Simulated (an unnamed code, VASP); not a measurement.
**One calculation of Zr2N, two programs**

INCAR

```
SYSTEM = Zr2N
PREC = Accurate
ENCUT = 520
EDIFF = 1E-6
ISMEAR = 0
SIGMA = 0.15
LREAL = .False.
LASPH = .True.
NELM = 100
ALGO = Normal
ISIF = 2
LWAVE = .False.
LCHARG = .False.
GGA = PS
NBANDS = 38
```

KPOINTS

```
Automatic mesh
0
Gamma
  10 10 14
  0 0 0
```

Contents of POSCAR:

```
Zr2N
1.0
    5.2089473060      0.0000000000      0.0000000000
    0.0000000000      5.5311502322      0.0000000000
    0.0000000000      0.0000000000      3.2726229568
Zr N
4 2
Direct
    0.2962523428      0.2962523428      0.0000000000
    0.7037476572      0.7037476572      0.0000000000
    0.7962523428      0.2037476572      0.5000000000
    0.2037476572      0.7962523428      0.5000000000
    0.0000000000      0.0000000000      0.0000000000
    0.5000000000      0.5000000000      0.5000000000
```

Input for the unnamed code:

```yaml
crystal:
  lattice:
    - [5.208947306, 0.0, 0.0]
    - [0.0, 5.5311502322, 0.0]
    - [0.0, 0.0, 3.2726229568]
  atoms:
    - { symbol: Zr, position: [0.2962523428, 0.2962523428, 0.0] }
    - { symbol: Zr, position: [0.7037476572, 0.7037476572, 0.0] }
    - { symbol: Zr, position: [0.7962523428, 0.2037476572, 0.5] }
    - { symbol: Zr, position: [0.2037476572, 0.7962523428, 0.5] }
    - { symbol: "N", position: [0.0, 0.0, 0.0] }
    - { symbol: "N", position: [0.5, 0.5, 0.5] }
basis:
  ecutwfc: 420
kpoints:
  mp_grid: { grid: [10, 10, 14] }
hamiltonian:
  xc: pbesol
scf:
  occupations: { method: gaussian, width: 0.15 }
output:
  forces: true
  stress: true
  eigenvalues: true
```

Change from the starting cell: strain -0.0300 x Voigt [1, -1, 0, 0, 0, 0], atoms carried along.

Alike in both runs: task single point; functional PBEsol; k mesh 10 × 10 × 14; occupations gaussian, width 0.15 eV; no spin polarisation.

|  | VASP | unnamed code |
| --- | --- | --- |
| version | VASP 6.6.1 | unnamed code |
| potentials or method | VASP PAW PBE potentials, release 64 (Zr_sv, N) | scalar-relativistic, plane waves, PAW |
| plane-wave cutoff (eV) | 520 | 420 |
| valence electrons in the cell | 58 | 58 |

The unnamed code gave:

| Item | Value |
| --- | --- |
| gap on the k mesh at the Fermi level (eV) | none |
| pressure (GPa) | 0.2 |
| traceless stress, the component that is largest in VASP (GPa) | -5.17 |
| rms of the force components (eV/Å) | 0.084 |

Q: What did VASP give for the same quantities?

A: gap on the k mesh at the Fermi level (eV): none; pressure (GPa): 0.4; traceless stress, the component that is largest in VASP (GPa): -5.18; rms of the force components (eV/Å): 0.085.

VASP's potentials were made for PBE, not for PBEsol. Atom by atom the forces differ by 0.003 eV/Å (rms over components). A gap of «none» marks a metal or a gap that the smearing closes.

Run times:

- unnamed code: 53 s of wall time on 1 thread of an Arm Neoverse V1, started by `dft run input.yaml --threads 1 --pin off --max-ram 2560MiB --backend cpu --events-out ev --progress --plain --runs-dir out`.

Each run was timed once on a shared host, so it is rough. A run may also have computed things that aren't shown. The unnamed code was a development build. These times show the scale of the cost.
